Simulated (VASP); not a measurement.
The system is Li.

```
CELL_PARAMETERS angstrom
3.11100 0.00000 0.00000
-1.55550 2.69421 0.00000
0.00000 0.00000 5.09300
ATOMIC_POSITIONS crystal
Li 0.33333 0.66667 0.25000
Li 0.66667 0.33333 0.75000
```

This isn't the form of Li at room conditions, which is bcc.

- Program: VASP 6.6.1
- Task: relaxation of cell and atoms
- Functional: PBEsol
- Potentials or basis: VASP PAW PBE potentials, release 64 (Li_sv)
- Cutoff: 750 eV
- k mesh: 6 × 6 × 4
- Occupations: gaussian, width 0.1 eV
- Spin: no spin polarisation

At the start: pressure -0.8 GPa; volume 21.34 Å³/atom.

Question: How do energy, volume and symmetry change on relaxing?

Answer: Over 4 steps the energy falls by 5.3 meV/atom and the volume is 20.18 Å³/atom (-5.5 %); space group P6_3/mmc (No. 194, to 0.1 Å) before and after.

The path:
```tsv
step	energy change (eV)	largest force (eV/Å)	pressure (GPa)	volume (Å³)
1	0.0000	0.0000	-0.76	42.69
2	-0.0048	0.0000	-0.59	42.06
3	-0.0103	0.0000	-0.18	40.75
4	-0.0106	0.0000	-0.04	40.36
```

Final structure:
```xyz
2
Lattice="3.0909 0.0000 0.0000 -1.5454 2.6768 0.0000 0.0000 0.0000 4.8783" Properties=species:S:1:pos:R:3 pbc="T T T"
Li    0.0000    1.7845    1.2196
Li    1.5454    0.8923    3.6587
```

Caveat: the k points lie up to 0.39 Å⁻¹ apart in the final cell, too coarse for converged energies and pressures of a metal; the PAW data sets were made with another functional, which shifts forces and pressure a little.

Timing: the PBEsol cell relaxation behind this (2 atoms in its input) needed 25 s (wall time) on one MPI rank of Intel Xeon (Emerald Rapids). The command was `mpirun -np 1 vasp_std > vasp.out`. The host was shared with other jobs.
